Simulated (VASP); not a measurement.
# CO (Fm-3m) in VASP: single point with PBE

Aim: the single point of CO with PBE.

Program: VASP 6.6.1. These are calculated values, not measurements. Logs are shortened: lines on timing, memory, paths and dates and some standing lists are left out, and cuts for length are marked.

**1. The cell of the first run**

It takes space group Fm-3m (No. 225, cubic). The conventional cell has a = 4.601 Å, b = 4.601 Å, c = 4.601 Å, α = 90.00°, β = 90.00°, γ = 90.00°. Within 3.0 Å of C (site symmetry m-3m) lie 6 O at 2.30 Å. O (site symmetry m-3m) has 6 C at 2.30 Å within 3.0 Å.

**2. Single point, PBE, collinear spin, ferromagnetic start**

INCAR

```
PREC     = Accurate       # precision mode
ENCUT    = 600            # plane-wave cutoff, eV
EDIFF    = 1E-6           # SCF threshold, eV
ISMEAR   = 0              # smearing method
SIGMA    = 0.1            # smearing width, eV
LREAL    = F              # projectors in reciprocal space
LASPH    = T              # aspherical terms in the spheres
NELM     = 200            # most SCF steps
ALGO     = Normal         # electronic algorithm
ISIF     = 2              # what is computed and relaxed
LWAVE    = F              # write WAVECAR
LCHARG   = F              # write CHGCAR
ISPIN    = 2              # spin polarisation
MAGMOM   = 1 1            # initial moments
LORBIT   = 11             # projections on sites
GGA      = PE             # functional
NBANDS   = 16             # bands
GGA_COMPAT= F
```

KPOINTS

```
Automatic mesh
0
Gamma
  6 6 6
```

POSCAR

```
CO
1.0
    0.0000000000      2.3004564749      2.3004564749
    2.3004564749      0.0000000000      2.3004564749
    2.3004564749      2.3004564749      0.0000000000
C O
1 1
Direct
    0.0000000000      0.0000000000      0.0000000000
    0.5000000000      0.5000000000      0.5000000000
```

Potentials or basis: VASP PAW PBE potentials, release 64 (C, O).

Run with:

```bash
$ cat potpaw_PBE.64/C/POTCAR potpaw_PBE.64/O/POTCAR > POTCAR
$ mpirun -np 1 vasp_std > vasp.out
```

OUTCAR:

```text
PREC = Accurate
   ENCUT = 600
   EDIFF = 1E-6
   ISMEAR = 0
   LREAL = F
   LASPH = T
   NELM = 200
   ISIF = 2
   ISPIN = 2
   LORBIT = 11
   GGA = PE

 ion  position               nearest neighbor table
   1  0.000  0.000  0.000-
   2  0.500  0.500  0.500-

  LATTYP: Found a face centered cubic cell.
 ALAT       =     4.6009129498

  Lattice vectors:

 A1 = (   0.0000000000,   2.3004564749,   2.3004564749)
 A2 = (   2.3004564749,   0.0000000000,   2.3004564749)
 A3 = (   2.3004564749,   2.3004564749,   0.0000000000)

Analysis of symmetry for initial positions (statically):
=====================================================================
 Subroutine PRICEL returns:
 Original cell was already a primitive cell.

 Routine SETGRP: Setting up the symmetry group for a
 face centered cubic supercell.

 Subroutine GETGRP returns: Found 48 space group operations
 (whereof 48 operations were pure point group operations)
 out of a pool of 48 trial point group operations.

The static configuration has the point symmetry O_h .

Analysis of symmetry for dynamics (positions and initial velocities):
=====================================================================
 Subroutine PRICEL returns:
 Original cell was already a primitive cell.

 Routine SETGRP: Setting up the symmetry group for a
 face centered cubic supercell.

 Subroutine GETGRP returns: Found 48 space group operations
 (whereof 48 operations were pure point group operations)
 out of a pool of 48 trial point group operations.

The dynamic configuration has the point symmetry O_h .

Analysis of structural, dynamic, and magnetic symmetry:
=====================================================================
 Subroutine PRICEL returns:
 Original cell was already a primitive cell.

 Routine SETGRP: Setting up the symmetry group for a
 face centered cubic supercell.

 Subroutine GETGRP returns: Found 48 space group operations
 (whereof 48 operations were pure point group operations)
 out of a pool of 48 trial point group operations.

The overall configuration has the point symmetry O_h .

 Subroutine INISYM returns: Found 48 space group operations
 (whereof 48 operations are pure point group operations),
 and found     1 'primitive' translations

[... 107 lines left out ...]
  Fermi-wavevector in a.u.,A,eV,Ry     =   1.216889  2.299586 20.147749  1.480818
  Thomas-Fermi vector in A             =   2.352227
   LORBIT       =     11    0 simple, 1 ext, 2 COOP (PROOUT), +10 PAW based schemes
   GGA     = PE    functional components
   LHFCALC =     F    Hartree Fock is set to
   AEXX    =    0.0000 exact exchange contribution
   IVDW    =     0    specifies the selected vdW correction
   LEPSILON=     F    determine dielectric tensor
   LRPA    =     F    only Hartree local field effects (RPA)
 spin polarized calculation
 Gauss-broadening in eV      SIGMA  =   0.10
  energy-cutoff  :      600.00
  volume of cell :       24.35
 maximum number of plane-waves:       869
 NGX is ok and might be reduce to    28

 number of electron      10.0000002 magnetization      -0.0005241

 number of electron      10.0000002 magnetization       0.0000319

 Free energy of the ion-electron system (eV)
  ---------------------------------------------------
  ext. energy  EPLUGINS =         0.00000000
  ---------------------------------------------------
  free energy    TOTEN  =        -8.25483577 eV

  energy without entropy =       -8.25281814  energy(sigma->0) =       -8.25382696

 E-fermi :   0.3181     XC(G=0):  -9.8769

 val. band max:        0.2998854697   @ k =   0.5000   0.0000   0.0000
 cond. band min:       0.3364498596   @ k =   0.5000   0.0000   0.0000
 fundamental gap:      0.0365643899
 Fermi energy:         0.3181184065

 spin component 1

 k-point     1 :       0.0000    0.0000    0.0000
  band No.  band energies     occupation
      1     -17.1343      1.00000
      2      -7.1479      1.00000
      3      -1.3161      1.00000
      4      -1.3161      1.00000
      5      -1.3161      1.00000
      6       3.1558      0.00000
[... 280 lines left out ...]
      2      -7.7849      1.00000
      3      -4.1920      1.00000
      4      -3.2283      1.00000
      5      -1.1541      1.00000
      6       2.2227      0.00000
[... 8 lines left out ...]
     15      27.3124      0.00000
     16      29.3081      0.00000
 Fermi energy:         0.3181184065

 spin component 2

 k-point     1 :       0.0000    0.0000    0.0000
  band No.  band energies     occupation
      1     -17.1353      1.00000
      2      -7.1470      1.00000
      3      -1.3168      1.00000
      4      -1.3168      1.00000
      5      -1.3168      1.00000
      6       3.1566      0.00000
[... 281 lines left out ...]
      3      -4.1922      1.00000
      4      -3.2286      1.00000
      5      -1.1547      1.00000
      6       2.2234      0.00000
[... 8 lines left out ...]
     15      27.3127      0.00000
     16      29.3084      0.00000

------------------------ aborting loop because EDIFF is reached ----------------------------------------

  FORCE on cell =-STRESS in cart. coord.  units (eV):
  Direction    XX          YY          ZZ          XY          YZ          ZX
  --------------------------------------------------------------------------------------
  -------------------------------------------------------------------------------------
  Total       -4.7328856     -4.7328856     -4.7328856      0.0000000     -0.0000000      0.0000000
  in kB     -311.4329269   -311.4329269   -311.4329269      0.0000000     -0.0000000      0.0000000
  external PRESSURE =    -311.4329269 kB  Pullay stress =       0.0000000 kB

 VOLUME and BASIS-vectors are now :
 -----------------------------------------------------------------------------
  energy-cutoff  :      600.00
  volume of cell :       24.35
      direct lattice vectors                 reciprocal lattice vectors
     0.000000000  2.300456475  2.300456475    -0.217348168  0.217348168  0.217348168
     2.300456475  0.000000000  2.300456475     0.217348168 -0.217348168  0.217348168
     2.300456475  2.300456475  0.000000000     0.217348168  0.217348168 -0.217348168

 POSITION                                       TOTAL-FORCE (eV/Angst)
 -----------------------------------------------------------------------------------
      0.00000      0.00000      0.00000         0.000000     -0.000000     -0.000000
      2.30046      2.30046      2.30046        -0.000000      0.000000      0.000000
 -----------------------------------------------------------------------------------
    total drift:                                0.000000      0.000000      0.000000

  FREE ENERGIE OF THE ION-ELECTRON SYSTEM (eV)
  ---------------------------------------------------
  free  energy   TOTEN  =        -8.2548357710 eV

  energy  without entropy=       -8.2528181399  energy(sigma->0) =       -8.25382696

 total charge

# of ion       s       p       d       tot
------------------------------------------
    1        1.131   0.712   0.000   1.843
    2        1.609   3.064   0.000   4.673
--------------------------------------------------
tot          2.740   3.777   0.000   6.517

 magnetization (x)

# of ion       s       p       d       tot
------------------------------------------
    1       -0.000   0.000   0.000   0.000
    2        0.000  -0.001   0.000  -0.001
--------------------------------------------------
tot          0.000  -0.000   0.000  -0.000
```

stdout:

```text
POSCAR found type information on POSCAR C O
 POSCAR found :  2 types and       2 ions
 scaLAPACK will be used
 LDA part: xc-table for (Slater+PW92), standard interpolation
 POSCAR, INCAR and KPOINTS ok, starting setup
 FFT: planning ... GRIDC
 FFT: planning ... GRID_SOFT
 FFT: planning ... GRID
 WAVECAR not read
 entering main loop
```

Wall time 20 s (1 thread of Intel Xeon 8481C, shared host); peak memory 0.16 GiB.

What came out:

* Free energy: -8.2548 eV
* Pressure: -31.1 GPa
* Band gap on the k mesh: 0.04 eV
* Net moment: 0.00 μB per cell
* Valence electrons inside the program's atomic spheres: C 1.84; O 4.67

Levels at points of the mesh, in eV from the valence-band top:
Spin up:
```
           k point  band 1  band 2  band 3  band 4  band 5  band 6  band 7  band 8  band 9  band 10
(0.00, 0.00, 0.00)  -17.43   -7.45   -1.62   -1.62   -1.62    2.86    2.86    2.86   14.14    16.63
(0.50, 0.00, 0.00)  -16.50   -9.24   -1.18   -1.18    0.00    0.04    1.22    1.22   14.68    16.42
(0.50, 0.50, 0.00)  -16.31   -7.63   -4.91   -2.95   -2.95    3.36    3.36    3.74   11.22    17.76
```
Spin down:
```
           k point  band 3  band 4  band 5  band 6  band 7  band 8
(0.00, 0.00, 0.00)   -1.62   -1.62   -1.62    2.86    2.86    2.86
(0.50, 0.00, 0.00)   -1.18   -1.18    0.00    0.04    1.22    1.22
(0.50, 0.50, 0.00)   -4.91   -2.95   -2.95    3.37    3.37    3.74
```

Caveat: the cell stands under tension. A k mesh can miss the band edges.
